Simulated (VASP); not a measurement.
# BaO (Fm-3m) in VASP: single point with PBEsol

Aim: the single point of BaO with PBEsol.

Everything below comes from runs of VASP 6.6.1. Logs are shortened: lines on timing, memory, paths and dates and some standing lists are left out, and cuts for length are marked.

**1. The cell of the first run**

Symmetry: Fm-3m, No. 225, cubic system. The conventional cell has a = 5.435 Å, b = 5.435 Å, c = 5.435 Å, α = 90.00°, β = 90.00°, γ = 90.00°. Within 3.6 Å of Ba (site symmetry m-3m) lie 6 O at 2.72 Å. Within 3.6 Å of O (site symmetry m-3m) lie 6 Ba at 2.72 Å.

**2. Single point, PBEsol (strained cell)**

Input file INCAR:

```
ALGO     = Normal         # electronic algorithm
EDIFF    = 1E-6           # SCF threshold, eV
ENCUT    = 1340           # plane-wave cutoff, eV
GGA      = PS             # functional
GGA_COMPAT= False        
ISIF     = 2              # what is computed and relaxed
ISMEAR   = 0              # smearing method
LASPH    = True           # aspherical terms in the spheres
LCHARG   = True           # write CHGCAR
LELF     = True           # ELF
LREAL    = False          # projectors in reciprocal space
LVHAR    = True         
LWAVE    = False          # write WAVECAR
NBANDS   = 15             # bands
NELM     = 120            # most SCF steps
PREC     = Accurate       # precision mode
SIGMA    = 0.02           # smearing width, eV
```

Input file KPOINTS:

```
k-points
0
Gamma
  8 8 8
```

Input file POSCAR:

```
BaO
1.0
    0.0000000000      2.7174888417      2.7174888417
    2.7174888417      0.0000000000      2.7174888417
    2.7174888417      2.7174888417      0.0000000000
Ba O
1 1
Direct
    0.0000000000      0.0000000000      0.0000000000
    0.5000000000      0.5000000000      0.5000000000
```

Potentials or basis: VASP PAW PBE potentials, release 64 (Ba_sv, O_h).

The run is started by

```sh
$ cat potpaw_PBE.64/Ba_sv/POTCAR potpaw_PBE.64/O_h/POTCAR > POTCAR
$ mpirun -np 1 vasp_std > vasp.out
```

OUTCAR:

```text
EDIFF = 1E-6
   ENCUT = 1340
   GGA = PS
   ISIF = 2
   ISMEAR = 0
   LASPH = True
   LREAL = False
   NELM = 120
   PREC = Accurate

 ion  position               nearest neighbor table
   1  0.000  0.000  0.000-   2 2.72   2 2.72   2 2.72   2 2.72   2 2.72   2 2.72
   2  0.500  0.500  0.500-   1 2.72   1 2.72   1 2.72   1 2.72   1 2.72   1 2.72

  LATTYP: Found a face centered cubic cell.
 ALAT       =     5.4349776834

  Lattice vectors:

 A1 = (   0.0000000000,   2.7174888417,   2.7174888417)
 A2 = (   2.7174888417,   0.0000000000,   2.7174888417)
 A3 = (   2.7174888417,   2.7174888417,   0.0000000000)

Analysis of symmetry for initial positions (statically):
=====================================================================
 Subroutine PRICEL returns:
 Original cell was already a primitive cell.

 Routine SETGRP: Setting up the symmetry group for a
 face centered cubic supercell.

 Subroutine GETGRP returns: Found 48 space group operations
 (whereof 48 operations were pure point group operations)
 out of a pool of 48 trial point group operations.

The static configuration has the point symmetry O_h .

Analysis of symmetry for dynamics (positions and initial velocities):
=====================================================================
 Subroutine PRICEL returns:
 Original cell was already a primitive cell.

 Routine SETGRP: Setting up the symmetry group for a
 face centered cubic supercell.

 Subroutine GETGRP returns: Found 48 space group operations
 (whereof 48 operations were pure point group operations)
 out of a pool of 48 trial point group operations.

The dynamic configuration has the point symmetry O_h .

 Subroutine INISYM returns: Found 48 space group operations
 (whereof 48 operations are pure point group operations),
 and found     1 'primitive' translations

----------------------------------------------------------------------------------------

                                     Primitive cell

  volume of cell :      40.1359

  direct lattice vectors                    reciprocal lattice vectors
     0.000000000  2.717488842  2.717488842    -0.183993396  0.183993396  0.183993396
     2.717488842  0.000000000  2.717488842     0.183993396 -0.183993396  0.183993396
     2.717488842  2.717488842  0.000000000     0.183993396  0.183993396 -0.183993396

  length of vectors
     3.843109576  3.843109576  3.843109576     0.318685910  0.318685910  0.318685910

  position of ions in fractional coordinates (direct lattice)
     0.000000000  0.000000000  0.000000000
     0.500000000  0.500000000  0.500000000

  ion indices of the primitive-cell ions
   primitive index   ion index
                 1           1
                 2           2

----------------------------------------------------------------------------------------

 KPOINTS: k-points

Automatic generation of k-mesh.
 Grid dimensions read from file:
 generate k-points for:    8    8    8

 Generating k-lattice:

  Cartesian coordinates                     Fractional coordinates (reciprocal lattice)
    -0.022999174  0.022999174  0.022999174     0.125000000  0.000000000  0.000000000
     0.022999174 -0.022999174  0.022999174     0.000000000  0.125000000  0.000000000
     0.022999174  0.022999174 -0.022999174     0.000000000  0.000000000  0.125000000

  Length of vectors
     0.039835739  0.039835739  0.039835739

  Shift w.r.t. Gamma in fractional coordinates (k-lattice)
     0.000000000  0.000000000  0.000000000

 Subroutine IBZKPT returns following result:
 ===========================================

 Found     29 irreducible k-points:

 Following reciprocal coordinates:
            Coordinates               Weight
  0.000000  0.000000  0.000000      1.000000
  0.125000  0.000000  0.000000      8.000000
  0.250000  0.000000  0.000000      8.000000
  0.375000  0.000000  0.000000      8.000000
  0.500000  0.000000  0.000000      4.000000
  0.125000  0.125000  0.000000      6.000000
[... 16 lines left out ...]
  0.500000  0.250000  0.125000     48.000000
 -0.375000  0.250000  0.125000     24.000000
 [... further k-points ...]
   k-points           NKPTS =     29   k-points in BZ     NKDIM =     29   number of bands    NBANDS=     15
   number of dos      NEDOS =    301   number of ions     NIONS =      2
   total plane-waves  NPLWV = 110592
   dimension x,y,z NGX =    48 NGY =   48 NGZ =   48
   dimension x,y,z NGXF=    96 NGYF=   96 NGZF=   96
   ions per type =               1   1
   NGX,Y,Z   is equivalent  to a cutoff of  20.76, 20.76, 20.76 a.u.
   NGXF,Y,Z  is equivalent  to a cutoff of  41.53, 41.53, 41.53 a.u.
 SYSTEM =  unknown system
   PREC   = accura    normal or accurate (medium, high low for compatibility)
   ISTART =      0    job   : 0-new  1-cont  2-samecut
   ICHARG =      2    charge: 1-file 2-atom 10-const
   ISPIN  =      1    spin polarized calculation?
   LNONCOLLINEAR =      F non collinear calculations
   LSORBIT =      F    spin-orbit coupling
   LASPH  =      T    aspherical Exc in radial PAW
   ENCUT  = 1340.0 eV  98.49 Ry    9.92 a.u.  11.47 11.47 11.47*2*pi/ulx,y,z
   NELM   =    120;   NELMIN=  2; NELMDL= -5     # of ELM steps
   EDIFF  = 0.1E-05   stopping-criterion for ELM
   LREAL  =      F    real-space projection
   EDIFFG = 0.1E-04   stopping-criterion for IOM
   NSW    =      0    number of steps for IOM
   IBRION =     -1    ionic relax: 0-MD 1-quasi-New 2-CG
   NFREE  =      0    steps in history (QN), initial steepest desc. (CG)
   ISIF   =      2    stress and relaxation
   ISYM   =      2    0-nonsym 1-usesym 2-fastsym
   POTIM  = 0.5000    time-step for ionic-motion
   TEBEG  =    0.0;   TEEND  =   0.0 temperature during run
   PSTRESS=    0.0 pullay stress
   NELECT =      16.0000    total number of electrons
   NUPDOWN=      -1.0000    fix difference up-down
   EMIN   =  10.00;   EMAX   =-10.00  energy-range for DOS
   EFERMI =   0.00;   METHOD = LEGACY
   ISMEAR =     0;   SIGMA  =   0.02  broadening in eV -4-tet -1-fermi 0-gaus
   EFERMI_NEDOS =   21; number of points for ismear=-14 and -15
   IALGO  =     38    algorithm
   IMIX   =      4    mixing-type and parameters
     AMIX     =   0.40;   BMIX     =  1.00
     AMIX_MAG =   1.60;   BMIX_MAG =  1.00
  volume/ion in A,a.u.               =      20.07       135.43
  Fermi-wavevector in a.u.,A,eV,Ry     =   1.204861  2.276858 19.751452  1.451691
  Thomas-Fermi vector in A             =   2.340574
   LORBIT       =      0    0 simple, 1 ext, 2 COOP (PROOUT), +10 PAW based schemes
   GGA     = PS    functional components
   LHFCALC =     F    Hartree Fock is set to
   AEXX    =    0.0000 exact exchange contribution
   IVDW    =     0    specifies the selected vdW correction
   LEPSILON=     F    determine dielectric tensor
   LRPA    =     F    only Hartree local field effects (RPA)
 non-spin polarized calculation
 Gauss-broadening in eV      SIGMA  =   0.02
  energy-cutoff  :     1340.00
  volume of cell :       40.14
 maximum number of plane-waves:      4520
 NGX is ok and might be reduce to    48

 number of electron      16.0000000 magnetization

 Free energy of the ion-electron system (eV)
  ---------------------------------------------------
  ext. energy  EPLUGINS =         0.00000000
  ---------------------------------------------------
  free energy    TOTEN  =       -12.37360937 eV

  energy without entropy =      -12.37360937  energy(sigma->0) =      -12.37360937

 E-fermi :   2.4079     XC(G=0): -10.1241

 val. band max:        2.3207082578   @ k =   0.5000   0.5000   0.0000
 cond. band min:       3.9668450293   @ k =   0.5000   0.5000   0.0000
 fundamental gap:      1.6461367715
 Fermi energy:         2.4079206713

 k-point     1 :       0.0000    0.0000    0.0000
  band No.  band energies     occupation
      1     -23.5585      2.00000
      2     -12.7894      2.00000
      3      -7.9238      2.00000
      4      -7.9238      2.00000
      5      -7.9238      2.00000
      6       1.8039      2.00000
      7       1.8039      2.00000
      8       1.8039      2.00000
      9       5.9192      0.00000
     10       6.8956      0.00000
     11       6.8956      0.00000
     12       6.8956      0.00000
     13       9.3324      0.00000
     14       9.3324      0.00000
     15      12.0874      0.00000

 k-point     2 :       0.1250    0.0000    0.0000
  band No.  band energies     occupation
      1     -23.5120      2.00000
      2     -12.9216      2.00000
      3      -7.9634      2.00000
      4      -7.9444      2.00000
      5      -7.9444      2.00000
      6       1.4413      2.00000
      7       1.5771      2.00000
      8       1.5771      2.00000
      9       6.5585      0.00000
     10       6.7953      0.00000
     11       7.2085      0.00000
     12       7.2085      0.00000
     13       9.7766      0.00000
     14       9.7766      0.00000
     15      13.1288      0.00000

 k-point     3 :       0.2500    0.0000    0.0000
  band No.  band energies     occupation
      1     -23.3961      2.00000
      2     -13.2414      2.00000
      3      -8.0514      2.00000
      4      -7.9929      2.00000
      5      -7.9929      2.00000
      6       0.7636      2.00000
      7       1.0982      2.00000
      8       1.0982      2.00000
      9       6.6693      0.00000
     10       8.0590      0.00000
     11       8.0590      0.00000
     12       8.2576      0.00000
     13      10.8682      0.00000
     14      10.8682      0.00000
     15      15.3898      0.00000

 k-point     4 :       0.3750    0.0000    0.0000
  band No.  band energies     occupation
      1     -23.2748      2.00000
      2     -13.5628      2.00000
      3      -8.1297      2.00000
      4      -8.0394      2.00000
      5      -8.0394      2.00000
      6       0.2199      2.00000
      7       0.6875      2.00000
      8       0.6875      2.00000
      9       6.9902      0.00000
     10       9.1028      0.00000
     11       9.1028      0.00000
     12       9.9099      0.00000
     13      12.2321      0.00000
     14      12.2321      0.00000
     15      16.5435      0.00000
[... 307 lines left out ...]
 k-point    22 :       0.3750    0.2500    0.1250
  band No.  band energies     occupation
      1     -23.3125      2.00000
      2     -13.2934      2.00000
      3      -8.4407      2.00000
      4      -8.2057      2.00000
      5      -8.0887      2.00000
      6       0.6231      2.00000
      7       1.0871      2.00000
      8       1.7899      2.00000
      9       5.7446      0.00000
     10       8.1256      0.00000
     11       9.0078      0.00000
     12       9.4319      0.00000
     13      11.1571      0.00000
     14      11.9315      0.00000
     15      16.9337      0.00000

 k-point    23 :       0.5000    0.2500    0.1250
  band No.  band energies     occupation
      1     -23.2166      2.00000
      2     -13.4402      2.00000
      3      -8.6606      2.00000
      4      -8.4918      2.00000
      5      -8.0540      2.00000
      6       0.6300      2.00000
      7       0.9046      2.00000
      8       1.6267      2.00000
      9       6.3031      0.00000
     10       8.3623      0.00000
     11       9.8611      0.00000
     12      10.0030      0.00000
     13      12.1573      0.00000
     14      13.6694      0.00000
     15      15.3752      0.00000

 k-point    24 :      -0.3750    0.2500    0.1250
  band No.  band energies     occupation
      1     -23.1759      2.00000
      2     -13.5027      2.00000
      3      -8.6824      2.00000
      4      -8.6720      2.00000
      5      -8.0409      2.00000
      6       0.5010      2.00000
      7       1.2209      2.00000
      8       1.2765      2.00000
      9       7.1059      0.00000
     10       7.7353      0.00000
     11      10.3593      0.00000
     12      10.4526      0.00000
     13      12.7774      0.00000
     14      14.3988      0.00000
     15      14.7800      0.00000

 [... further k-points ...]
[... 5 lines left out ...]
  --------------------------------------------------------------------------------------
  -------------------------------------------------------------------------------------
  Total        1.1575727      1.1575727      1.1575727      0.0000000      0.0000000      0.0000000
  in kB       46.2088914     46.2088914     46.2088914      0.0000000      0.0000000      0.0000000
  external PRESSURE =      46.2088914 kB  Pullay stress =       0.0000000 kB

 VOLUME and BASIS-vectors are now :
 -----------------------------------------------------------------------------
  energy-cutoff  :     1340.00
  volume of cell :       40.14
      direct lattice vectors                 reciprocal lattice vectors
     0.000000000  2.717488842  2.717488842    -0.183993396  0.183993396  0.183993396
     2.717488842  0.000000000  2.717488842     0.183993396 -0.183993396  0.183993396
     2.717488842  2.717488842  0.000000000     0.183993396  0.183993396 -0.183993396

 POSITION                                       TOTAL-FORCE (eV/Angst)
 -----------------------------------------------------------------------------------
      0.00000      0.00000      0.00000         0.000000      0.000000      0.000000
      2.71749      2.71749      2.71749        -0.000000     -0.000000     -0.000000
 -----------------------------------------------------------------------------------
    total drift:                               -0.000000     -0.000000     -0.000000

  FREE ENERGIE OF THE ION-ELECTRON SYSTEM (eV)
  ---------------------------------------------------
  free  energy   TOTEN  =       -12.3736093719 eV

  energy  without entropy=      -12.3736093719  energy(sigma->0) =      -12.37360937
```

Run time: 96 s. Hardware: 1 thread of AMD EPYC 7R13 (Zen 3), shared host; peak memory 0.32 GiB.

Results:

| Property | Result |
| --- | --- |
| Free energy | -12.3736 eV |
| Pressure | 4.6 GPa |
| Band gap on the k mesh | 1.65 eV |

Caveat: the cell differs from its parent crystal (strained cell); the cell stands under pressure; the PAW data sets were made with another functional, which shifts forces and pressure a little; spin-orbit coupling is left out, which moves the levels of the heavy elements. A k mesh can miss the band edges.
